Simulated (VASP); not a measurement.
# Ta: single point with r2SCAN

Crystal: Ta.

```xyz
1
Lattice="2.7360 0.0000 0.0000 0.0000 2.7360 0.0000 0.0000 0.0000 2.7360" Properties=species:S:1:pos:R:3 pbc="T T T"
Ta    0.0000    0.0000    0.0000
```

This isn't the form of Ta at room conditions, which is bcc.

```yaml
Program: VASP 6.6.1
Task: single point
Functional: r2SCAN
Potentials_or_basis: VASP PAW PBE potentials, release 64 (Ta_pv)
Cutoff: 550 eV
k_mesh: 6 × 6 × 6
Occupations: gaussian, width 0.1 eV
Spin: no spin polarisation
```

| Item | Value |
| --- | --- |
| Pressure | 0.4 GPa |
| Band gap on the k mesh | zero (an odd number of electrons rules out a gap without spin polarisation) |

Levels at points of the mesh, in eV from the Fermi level:
| k point | band 4 | band 5 | band 6 | band 7 | band 8 | band 9 |
| --- | --- | --- | --- | --- | --- | --- |
| (0.00, 0.00, 0.00) | -7.42 | -2.57 | -2.57 | 6.90 | 6.90 | 6.90 |
| (0.50, 0.00, 0.00) | -3.67 | -1.55 | 0.06 | 3.03 | 3.03 | 7.30 |
| (0.50, 0.50, 0.00) | -3.82 | -1.22 | 3.84 | 3.84 | 5.58 | 5.58 |
| (0.50, 0.50, 0.50) | -2.01 | -2.01 | -2.01 | 8.21 | 9.53 | 9.53 |

It took 23 s on 1 thread of Intel Xeon 8481C, on a shared host, peak memory 0.14 GiB.

Caveat: the k points lie up to 0.38 Å⁻¹ apart, too coarse for converged energies and pressures of a metal; the PAW data sets were made with another functional, which shifts forces and pressure a little; spin-orbit coupling is left out, which moves the levels of the heavy elements.
